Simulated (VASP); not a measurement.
# Si (C2) in VASP: a series of runs

Si is run at these levels: PBE; tasks: single point.

Everything below comes from runs of VASP 6.6.1. Logs are shortened: lines on timing, memory, paths and dates and some standing lists are left out, and cuts for length are marked.

### 1 The cell of the first run

Symmetry: C2, No. 5, monoclinic system. Conventional cell: a = 14.068 Å, b = 3.912 Å, c = 6.216 Å, α = 90.00°, β = 96.63°, γ = 90.00°. Within 3.1 Å of Si (site symmetry 1) lie 4 Si at 2.34 to 2.49 Å. Within 3.1 Å of Si (site symmetry 1) lie 4 Si at 2.37 to 2.45 Å. Within 3.6 Å of Si (site symmetry 1) lie 9 Si at 2.36 to 3.58 Å. Within 3.3 Å of Si (site symmetry 1) lie 5 Si at 2.35 to 3.21 Å.

### 2 Single point, PBE (atoms displaced along a vibrational mode, the cell strained)

INCAR reads:

```
SYSTEM = Si
ALGO     = Normal         ! electronic algorithm
EDIFF    = 1E-6           ! SCF threshold, eV
ENCUT    = 520            ! plane-wave cutoff, eV
GGA      = PE             ! functional
ISIF     = 2              ! what is computed and relaxed
ISMEAR   = 0              ! smearing method
LASPH    = .True.         ! aspherical terms in the spheres
LCHARG   = .False.        ! write CHGCAR
LREAL    = .False.        ! projectors in reciprocal space
LWAVE    = .False.        ! write WAVECAR
NBANDS   = 26             ! bands
NELM     = 100            ! most SCF steps
PREC     = Accurate       ! precision mode
SIGMA    = 0.03           ! smearing width, eV
```

KPOINTS reads:

```
k-points
0
Gamma
  10 10 6
  0 0 0
```

POSCAR reads:

```
Si
1.0
    7.0339052071     -1.9559643326      0.0238396596
    7.0339052071      1.9559643326      0.0238396596
   -0.7382917970      0.0000000000      6.1723077119
Si
8
Direct
    0.0040099648      0.1073143682      0.8741221558
    0.8926856318      0.9959900352      0.1258778442
    0.5020059406      0.6164546308      0.6536328742
    0.3835453692      0.4979940594      0.3463671258
    0.3572994030      0.0684877152      0.0570686657
    0.9315122848      0.6427005970      0.9429313343
    0.6914964726      0.7625550666      0.5855965457
    0.2374449334      0.3085035274      0.4144034543
```

Potentials or basis: VASP PAW PBE potentials, release 64 (Si).

Run with:

```console
> cat potpaw_PBE.64/Si/POTCAR > POTCAR
> mpirun -np 1 vasp_std > vasp.out
```

OUTCAR:

```text
SYSTEM = Si
   EDIFF = 1E-6
   ENCUT = 520
   GGA = PE
   ISIF = 2
   ISMEAR = 0
   LASPH = .True.
   LREAL = .False.
   NELM = 100
   PREC = Accurate

 ion  position               nearest neighbor table
   1  0.004  0.107  0.874-   2 2.34   3 2.37   3 2.41   5 2.49
   2  0.893  0.996  0.126-   1 2.34   4 2.37   4 2.41   6 2.49
   3  0.502  0.616  0.654-   1 2.37   4 2.39   1 2.41   7 2.45
   4  0.384  0.498  0.346-   2 2.37   3 2.39   2 2.41   8 2.45
   5  0.357  0.068  0.057-   6 2.36   6 2.36   8 2.39   1 2.49
   6  0.932  0.643  0.943-   5 2.36   5 2.36   7 2.39   2 2.49
   7  0.691  0.763  0.586-   8 2.35   8 2.35   6 2.39   3 2.45
   8  0.237  0.309  0.414-   7 2.35   7 2.35   5 2.39   4 2.45

  LATTYP: Found a base centered monoclinic cell.
 ALAT       =    14.0678912125
 B/A-ratio  =     0.2780749869
 C/A-ratio  =     0.4418790040
 COS(beta)  =    -0.1154010459

  Lattice vectors:

 A1 = (   7.0339052071,  -1.9559643326,   0.0238396596)
 A2 = (   7.0339052071,   1.9559643326,   0.0238396596)
 A3 = (  -0.7382917970,   0.0000000000,   6.1723077119)

Analysis of symmetry for initial positions (statically):
=====================================================================
 Subroutine PRICEL returns:
 Original cell was already a primitive cell.

 Routine SETGRP: Setting up the symmetry group for a
 base centered monoclinic supercell.

 Subroutine GETGRP returns: Found  2 space group operations
 (whereof  2 operations were pure point group operations)
 out of a pool of  4 trial point group operations.

The static configuration has the point symmetry C_2 .

Analysis of symmetry for dynamics (positions and initial velocities):
=====================================================================
 Subroutine PRICEL returns:
 Original cell was already a primitive cell.

 Routine SETGRP: Setting up the symmetry group for a
 base centered monoclinic supercell.

 Subroutine GETGRP returns: Found  2 space group operations
 (whereof  2 operations were pure point group operations)
 out of a pool of  4 trial point group operations.

The dynamic configuration has the point symmetry C_2 .

 Subroutine INISYM returns: Found  2 space group operations
 (whereof  2 operations are pure point group operations),
 and found     1 'primitive' translations

----------------------------------------------------------------------------------------

                                     Primitive cell

  volume of cell :     169.9069

  direct lattice vectors                    reciprocal lattice vectors
     7.033905207 -1.955964333  0.023839660     0.071055462 -0.255628383  0.008499198
     7.033905207  1.955964333  0.023839660     0.071055462  0.255628383  0.008499198
    -0.738291797  0.000000000  6.172307712    -0.000548883  0.000000000  0.161948304

  length of vectors
     7.300834696  7.300834696  6.216305757     0.265456183  0.265456183  0.161949234

  position of ions in fractional coordinates (direct lattice)
     0.004009965  0.107314368  0.874122156
     0.892685632  0.995990035  0.125877844
     0.502005941  0.616454631  0.653632874
     0.383545369  0.497994059  0.346367126
     0.357299403  0.068487715  0.057068666
     0.931512285  0.642700597  0.942931334
     0.691496473  0.762555067  0.585596546
     0.237444933  0.308503527  0.414403454

  ion indices of the primitive-cell ions
   primitive index   ion index
                 1           1
                 2           2
                 3           3
                 4           4
                 5           5
                 6           6
                 7           7
                 8           8

----------------------------------------------------------------------------------------

 KPOINTS: k-points

Automatic generation of k-mesh.
 Grid dimensions read from file:
 generate k-points for:   10   10    6

 Generating k-lattice:

  Cartesian coordinates                     Fractional coordinates (reciprocal lattice)
     0.007105546 -0.025562838  0.000849920     0.100000000  0.000000000  0.000000000
     0.007105546  0.025562838  0.000849920     0.000000000  0.100000000  0.000000000
    -0.000091481  0.000000000  0.026991384     0.000000000  0.000000000  0.166666667

  Length of vectors
     0.026545618  0.026545618  0.026991539

  Shift w.r.t. Gamma in fractional coordinates (k-lattice)
     0.000000000  0.000000000  0.000000000

 Subroutine IBZKPT returns following result:
 ===========================================

 Found    172 irreducible k-points:

 Following reciprocal coordinates:
            Coordinates               Weight
  0.000000  0.000000  0.000000      1.000000
  0.100000 -0.000000  0.000000      4.000000
  0.200000 -0.000000  0.000000      4.000000
  0.300000 -0.000000  0.000000      4.000000
  0.400000 -0.000000 -0.000000      4.000000
  0.500000  0.000000  0.000000      2.000000
[... 16 lines left out ...]
  0.300000  0.300000  0.000000      2.000000
  0.400000  0.300000  0.000000      4.000000
 [... further k-points ...]
   k-points           NKPTS =    172   k-points in BZ     NKDIM =    172   number of bands    NBANDS=     26
   number of dos      NEDOS =    301   number of ions     NIONS =      8
   total plane-waves  NPLWV = 139968
   dimension x,y,z NGX =    54 NGY =   54 NGZ =   48
   dimension x,y,z NGXF=   108 NGYF=  108 NGZF=   96
   ions per type =               8
   NGX,Y,Z   is equivalent  to a cutoff of  12.30, 12.30, 12.84 a.u.
   NGXF,Y,Z  is equivalent  to a cutoff of  24.59, 24.59, 25.67 a.u.
 SYSTEM =  Si
   PREC   = accura    normal or accurate (medium, high low for compatibility)
   ISTART =      0    job   : 0-new  1-cont  2-samecut
   ICHARG =      2    charge: 1-file 2-atom 10-const
   ISPIN  =      1    spin polarized calculation?
   LNONCOLLINEAR =      F non collinear calculations
   LSORBIT =      F    spin-orbit coupling
   LASPH  =      T    aspherical Exc in radial PAW
   ENCUT  =  520.0 eV  38.22 Ry    6.18 a.u.  13.57 13.57 11.56*2*pi/ulx,y,z
   NELM   =    100;   NELMIN=  2; NELMDL= -5     # of ELM steps
   EDIFF  = 0.1E-05   stopping-criterion for ELM
   LREAL  =      F    real-space projection
   EDIFFG = 0.1E-04   stopping-criterion for IOM
   NSW    =      0    number of steps for IOM
   IBRION =     -1    ionic relax: 0-MD 1-quasi-New 2-CG
   NFREE  =      0    steps in history (QN), initial steepest desc. (CG)
   ISIF   =      2    stress and relaxation
   ISYM   =      2    0-nonsym 1-usesym 2-fastsym
   POTIM  = 0.5000    time-step for ionic-motion
   TEBEG  =    0.0;   TEEND  =   0.0 temperature during run
   PSTRESS=    0.0 pullay stress
   NELECT =      32.0000    total number of electrons
   NUPDOWN=      -1.0000    fix difference up-down
   EMIN   =  10.00;   EMAX   =-10.00  energy-range for DOS
   EFERMI =   0.00;   METHOD = LEGACY
   ISMEAR =     0;   SIGMA  =   0.03  broadening in eV -4-tet -1-fermi 0-gaus
   EFERMI_NEDOS =   21; number of points for ismear=-14 and -15
   IALGO  =     38    algorithm
   IMIX   =      4    mixing-type and parameters
     AMIX     =   0.40;   BMIX     =  1.00
     AMIX_MAG =   1.60;   BMIX_MAG =  1.00
  volume/ion in A,a.u.               =      21.24       143.32
  Fermi-wavevector in a.u.,A,eV,Ry     =   0.938400  1.773318 11.981206  0.880594
  Thomas-Fermi vector in A             =   2.065607
   LORBIT       =      0    0 simple, 1 ext, 2 COOP (PROOUT), +10 PAW based schemes
   GGA     = PE    functional components
   LHFCALC =     F    Hartree Fock is set to
   AEXX    =    0.0000 exact exchange contribution
   IVDW    =     0    specifies the selected vdW correction
   LEPSILON=     F    determine dielectric tensor
   LRPA    =     F    only Hartree local field effects (RPA)
 non-spin polarized calculation
 Gauss-broadening in eV      SIGMA  =   0.03
  energy-cutoff  :      520.00
  volume of cell :      169.91
 maximum number of plane-waves:      4605
   NGX = 27   NGY = 27   NGZ = 23

 number of electron      31.9999999 magnetization

 Free energy of the ion-electron system (eV)
  ---------------------------------------------------
  ext. energy  EPLUGINS =         0.00000000
  ---------------------------------------------------
  free energy    TOTEN  =       -42.19277008 eV

  energy without entropy =      -42.19277008  energy(sigma->0) =      -42.19277008

 E-fermi :   5.8495     XC(G=0):  -9.1464

 val. band max:        5.7178247198   @ k =   0.0000   0.0000   0.0000
 cond. band min:       6.0316663836   @ k =  -0.4000   0.2000   0.1667
 fundamental gap:      0.3138416638
 Fermi energy:         5.8495057795

 k-point     1 :       0.0000    0.0000    0.0000
  band No.  band energies     occupation
      1      -6.6013      2.00000
      2      -4.4864      2.00000
      3      -4.1107      2.00000
      4      -3.4678      2.00000
      5      -1.5484      2.00000
      6      -1.2449      2.00000
[... 18 lines left out ...]
     25       8.8331      0.00000
     26       9.1761      0.00000

 k-point     2 :       0.1000   -0.0000    0.0000
  band No.  band energies     occupation
      1      -6.5098      2.00000
      2      -4.4757      2.00000
      3      -3.9552      2.00000
      4      -3.3910      2.00000
      5      -1.6428      2.00000
      6      -1.2190      2.00000
[... 18 lines left out ...]
     25       8.9532      0.00000
     26       9.3342      0.00000

 k-point     3 :       0.2000   -0.0000    0.0000
  band No.  band energies     occupation
      1      -6.2370      2.00000
      2      -4.3724      2.00000
      3      -3.5721      2.00000
      4      -3.1771      2.00000
      5      -1.9436      2.00000
      6      -1.2565      2.00000
[... 18 lines left out ...]
     25       9.2590      0.00000
     26       9.6537      0.00000

 k-point     4 :       0.3000   -0.0000    0.0000
  band No.  band energies     occupation
      1      -5.7893      2.00000
      2      -4.1312      2.00000
      3      -3.1613      2.00000
      4      -2.8711      2.00000
      5      -2.4370      2.00000
      6      -1.4520      2.00000
[... 18 lines left out ...]
     25       9.7198      0.00000
     26      10.0695      0.00000

 k-point     5 :       0.4000   -0.0000   -0.0000
  band No.  band energies     occupation
      1      -5.1811      2.00000
      2      -3.8070      2.00000
      3      -3.5531      2.00000
      4      -2.7850      2.00000
      5      -2.1839      2.00000
      6      -1.4545      2.00000
[... 18 lines left out ...]
     25      10.2490      0.00000
     26      10.6596      0.00000

 k-point     6 :       0.5000    0.0000    0.0000
  band No.  band energies     occupation
      1      -4.5153      2.00000
      2      -4.3557      2.00000
      3      -3.3758      2.00000
      4      -3.0895      2.00000
      5      -1.5887      2.00000
      6      -1.2337      2.00000
[... 427 lines left out ...]
 k-point    21 :      -0.3000    0.2000    0.0000
  band No.  band energies     occupation
      1      -4.5842      2.00000
      2      -4.1738      2.00000
      3      -3.7365      2.00000
      4      -2.5893      2.00000
      5      -2.0930      2.00000
      6      -0.9358      2.00000
[... 18 lines left out ...]
     25      10.4712      0.00000
     26      10.5789      0.00000

 k-point    22 :      -0.2000    0.2000    0.0000
  band No.  band energies     occupation
      1      -5.2705      2.00000
      2      -3.4135      2.00000
      3      -3.2953      2.00000
      4      -3.1043      2.00000
      5      -2.6411      2.00000
      6      -1.4539      2.00000
[... 18 lines left out ...]
     25       9.7410      0.00000
     26      10.0198      0.00000

 k-point    23 :       0.3000    0.3000    0.0000
  band No.  band energies     occupation
      1      -6.4094      2.00000
      2      -5.3299      2.00000
      3      -3.4787      2.00000
      4      -3.1060      2.00000
      5      -2.1808      2.00000
      6      -0.9513      2.00000
[... 18 lines left out ...]
     25       9.1034      0.00000
     26       9.4568      0.00000

 k-point    24 :       0.4000    0.3000    0.0000
  band No.  band energies     occupation
      1      -6.2620      2.00000
      2      -5.3790      2.00000
      3      -3.3501      2.00000
      4      -2.9068      2.00000
      5      -2.3033      2.00000
      6      -0.9723      2.00000
[... 18 lines left out ...]
     25       9.0948      0.00000
     26       9.2419      0.00000

 [... further k-points ...]
[... 5 lines left out ...]
  --------------------------------------------------------------------------------------
  -------------------------------------------------------------------------------------
  Total       -3.7258809     -3.4067799      0.4228521      0.0000000      0.0000000     -1.6333548
  in kB      -35.1340747    -32.1250357      3.9873834      0.0000000      0.0000000    -15.4021051
  external PRESSURE =     -21.0905757 kB  Pullay stress =       0.0000000 kB

 VOLUME and BASIS-vectors are now :
 -----------------------------------------------------------------------------
  energy-cutoff  :      520.00
  volume of cell :      169.91
      direct lattice vectors                 reciprocal lattice vectors
     7.033905207 -1.955964333  0.023839660     0.071055462 -0.255628383  0.008499198
     7.033905207  1.955964333  0.023839660     0.071055462  0.255628383  0.008499198
    -0.738291797  0.000000000  6.172307712    -0.000548883  0.000000000  0.161948304

 POSITION                                       TOTAL-FORCE (eV/Angst)
 -----------------------------------------------------------------------------------
      0.13769      0.20206      5.39800         0.659564     -0.415989      0.245572
     13.19183      0.20206      0.82198        -0.659564     -0.415989     -0.245572
      7.38457      0.22386      4.06109         0.243348     -0.281704     -0.081258
      5.94494      0.22386      2.15890        -0.243348     -0.281704      0.081258
      2.95281     -0.56491      0.36240        -0.517252      0.966729      0.273495
     10.37671     -0.56491      5.85759         0.517252      0.966729     -0.273495
      9.79532      0.13899      3.64915        -0.142511     -0.269036      0.343772
      3.53420      0.13899      2.57084         0.142511     -0.269036     -0.343772
 -----------------------------------------------------------------------------------
    total drift:                               -0.000000      0.000023     -0.000000

  FREE ENERGIE OF THE ION-ELECTRON SYSTEM (eV)
  ---------------------------------------------------
  free  energy   TOTEN  =       -42.1927700819 eV

  energy  without entropy=      -42.1927700819  energy(sigma->0) =      -42.19277008
```

Wall time 9.7 min (1 thread of Intel Xeon 6975P-C (Granite Rapids), shared host); peak memory 0.71 GiB.

Results:

| Quantity | Value |
| --- | --- |
| Free energy | -42.1928 eV |
| Pressure | -2.1 GPa |
| Largest force | 1.130 eV/Å |
| Band gap on the k mesh | 0.31 eV (least direct gap 0.79 eV) |

Forces in eV/Å, atoms in the order of the input:
```
Si   0.660 -0.416  0.246
Si  -0.660 -0.416 -0.246
Si   0.243 -0.282 -0.081
Si  -0.243 -0.282  0.081
Si  -0.517  0.967  0.273
Si   0.517  0.967 -0.273
Si  -0.143 -0.269  0.344
Si   0.143 -0.269 -0.344
```

Stress tensor (GPa, compression positive):
```
-3.51  0.00 -1.54
 0.00 -3.21  0.00
-1.54  0.00  0.40
```

Levels at points of the mesh, in eV from the valence-band top:
```
           k point  band 12  band 13  band 14  band 15  band 16  band 17  band 18  band 19  band 20  band 21
(0.00, 0.00, 0.00)    -1.90    -1.09    -1.00    -0.65     0.00     0.79     0.91     1.16     1.59     1.67
(0.50, 0.00, 0.00)    -3.40    -3.08    -2.92    -2.34    -1.89     0.52     1.16     1.35     2.21     2.68
(0.50, 0.50, 0.00)    -2.13    -1.78    -1.53    -1.51    -0.11     0.78     0.83     1.42     1.68     1.69
(0.00, 0.00, 0.50)    -2.45    -1.96    -1.95    -1.22    -0.83     0.56     0.77     1.37     1.71     1.79
(0.50, 0.00, 0.50)    -3.29    -2.26    -1.85    -1.77    -1.55     0.67     0.79     1.23     1.36     2.13
(0.50, 0.50, 0.50)    -2.47    -2.05    -2.01    -1.51    -1.51     0.61     0.85     0.94     1.45     2.28
```

Caveat: the cell differs from its parent crystal (atoms displaced along a vibrational mode, the cell strained); forces of over 1 eV/Å act on the atoms, so gaps and moduli don't describe the material at rest. A k mesh can miss the band edges.

### 3 Single point, PBE (atoms displaced along a vibrational mode, the cell strained)

INCAR reads:

```
SYSTEM = Si
  ALGO = Normal
  EDIFF = 1E-6
  ENCUT = 520
  GGA = PE
  ISIF = 2
  ISMEAR = 0
  LASPH = .TRUE.
  LCHARG = .TRUE.
  LELF = .TRUE.
  LREAL = .FALSE.
  LVHAR = .TRUE.
  LWAVE = .FALSE.
  NBANDS = 26
  NELM = 60
  PREC = Accurate
  SIGMA = 0.03
```

KPOINTS reads:

```
k-points
0
G
  10 10 6
  0 0 0
```

POSCAR reads:

```
Si
1.0
    6.7232070573     -1.8657693678     -0.0914173985
    6.7232070573      1.8657693678     -0.0914173985
   -0.8088176746      0.0000000000      6.7619220352
Si
8
Direct
    0.0427491161      0.0685752169      0.8741221558
    0.9314247831      0.9572508839      0.1258778442
    0.5449241994      0.5735363720      0.6536328742
    0.4264636280      0.4550758006      0.3463671258
    0.2489950201      0.1767920981      0.0570686657
    0.8232079019      0.7510049799      0.9429313343
    0.7181434453      0.7359080939      0.5855965457
    0.2640919061      0.2818565547      0.4144034543
```

Potentials or basis: VASP PAW PBE potentials, release 64 (Si).

Run with:

```console
> cat potpaw_PBE.64/Si/POTCAR > POTCAR
> mpirun -np 1 vasp_std > vasp.out
```

It took 24 min on 1 thread of Intel Xeon 8259CL, shared host; peak memory 0.73 GiB.

The run converged. Its results:

- Free energy: -42.3134 eV
- Pressure: 0.1 GPa
- Largest force: 0.798 eV/Å
- Band gap on the k mesh: 0.38 eV (least direct gap 0.95 eV)

Forces on the atoms (eV/Å):
```
Si  -0.431 -0.012 -0.118
Si   0.431 -0.012  0.118
Si  -0.564 -0.022  0.084
Si   0.564 -0.022 -0.084
Si  -0.100  0.122  0.704
Si   0.100  0.122 -0.704
Si   0.365 -0.087  0.704
Si  -0.365 -0.087 -0.704
```

Stress tensor (GPa, compression positive):
```
 4.61  0.00  0.89
 0.00  4.72  0.00
 0.89  0.00 -9.18
```

Levels at points of the mesh, in eV from the valence-band top:
```tsv
k point	band 13	band 14	band 15	band 16	band 17	band 18	band 19	band 20
(0.00, 0.00, 0.00)	-1.08	-0.91	-0.06	0.00	0.95	1.41	1.67	2.06
(0.50, 0.00, 0.00)	-2.91	-2.85	-2.08	-1.70	0.61	1.46	1.89	2.35
(0.50, 0.50, 0.00)	-0.97	-0.82	-0.74	-0.70	0.85	1.06	1.58	2.48
(0.00, 0.00, 0.50)	-1.42	-1.02	-0.70	-0.65	1.19	1.30	2.01	2.72
(0.50, 0.00, 0.50)	-2.62	-2.36	-1.83	-1.43	0.44	0.85	1.04	1.18
(0.50, 0.50, 0.50)	-1.95	-1.76	-0.67	-0.41	0.63	1.04	1.68	2.15
```

Caveat: the cell differs from its parent crystal (atoms displaced along a vibrational mode, the cell strained); the stress differs along the axes, from -9 to 5 GPa. A k mesh can miss the band edges.

(Continued in part 2 of 2.)
